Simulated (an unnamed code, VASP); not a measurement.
Sb: VASP beside the unnamed code

```
CELL_PARAMETERS angstrom
2.18653 1.26239 3.87143
-2.18653 1.26239 3.87143
0.00000 -2.52478 3.87143
ATOMIC_POSITIONS crystal
Sb 0.23126 0.23126 0.23126
Sb 0.76874 0.76874 0.76874
```

Alike in both runs: functional PBE; k mesh 6 × 6 × 6; occupations gaussian, width 0.05 eV; no spin polarisation.

The unnamed code relaxed the structure, and its values are those at the end. VASP's run is a single point on that final structure, the one shown.

|  | VASP | unnamed code |
| --- | --- | --- |
| version | VASP 6.6.1 | unnamed code |
| potentials or method | VASP PAW PBE potentials, release 64 (Sb) | scalar-relativistic, plane waves, PAW |
| plane-wave cutoff (eV) | 520 | 600 |
| valence electrons in the cell | 10 | 30 |

|  | VASP | unnamed code | unnamed code less VASP |
| --- | --- | --- | --- |
| gap on the k mesh at the Fermi level (eV) | none | none | - |
| pressure (GPa) | 0.2 | 0.2 | -0.05 |
| rms of the force components (eV/Å) | 0.035 | 0.014 | -0.0215 |

A gap of «none» marks a metal or a gap that the smearing closes. VASP's potentials hold 10 valence electrons a cell and the unnamed code's 30, so a difference there can come from the potentials and not from the codes.

Neither program's run includes spin-orbit coupling.
